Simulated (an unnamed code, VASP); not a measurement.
One calculation of Pb4O, two programs

```
Pb O
1.0
     4.25512    0.00000    0.00000
     0.00000    4.25512    0.00000
     0.00000    0.00000    6.01765
Pb O
4 1
Cartesian
  2.1276 0.0000 1.5044
  0.0000 2.1276 4.5132
  2.1276 0.0000 4.5132
  0.0000 2.1276 1.5044
  0.0000 0.0000 0.0000
```

Change from the starting cell: ordered vacancies on the anion sites of antifluorite (P4/mmm, No. 123).

Alike in both runs: task relaxation of cell and atoms; functional PBE; k mesh 4 × 4 × 4; occupations gaussian, width 0.1 eV; no spin polarisation.

|  | VASP | unnamed code |
| --- | --- | --- |
| version | VASP 6.6.1 | unnamed code |
| potentials or method | VASP PAW PBE potentials, release 64 (Pb_d, O), cutoff 600 eV | scalar-relativistic, plane waves, PAW |
| valence electrons in the cell | 62 | 62 |

```tsv
	VASP	unnamed code	unnamed code less VASP
gap on the k mesh at the Fermi level, each at its own relaxed structure (eV)	none	none	-
relaxed volume (Å³/atom)	27.90	27.82	-0.081
relaxed cell length with the largest relative difference (Å)	6.547	6.529	-0.0184
```

A gap of «none» marks a metal or a gap that the smearing closes.

The k mesh is coarse, so the values compare programs but aren't converged. Spin-orbit coupling is off throughout. Noted on VASP's run: the volume moved by over 15 %.

How long it took:

|  | VASP | unnamed code |
| --- | --- | --- |
| wall time | not given | 34 s |
| run on | 1 core | 1 thread |
| processor | Intel Xeon Platinum 8124M (Skylake/Cascade Lake) | Arm Neoverse V2 |
| launch command | `mpirun -np 1 vasp_std > vasp.out` | `dft run input.yaml --threads 1 --pin off --max-ram 2048MiB --backend cpu --events-out ev --progress --plain --runs-dir out` |

Each time is that of a single run on a shared host, so it is rough. The unnamed code's time covers its whole relaxation, of 7 steps. The unnamed code was a development build. These times show the scale of the cost.
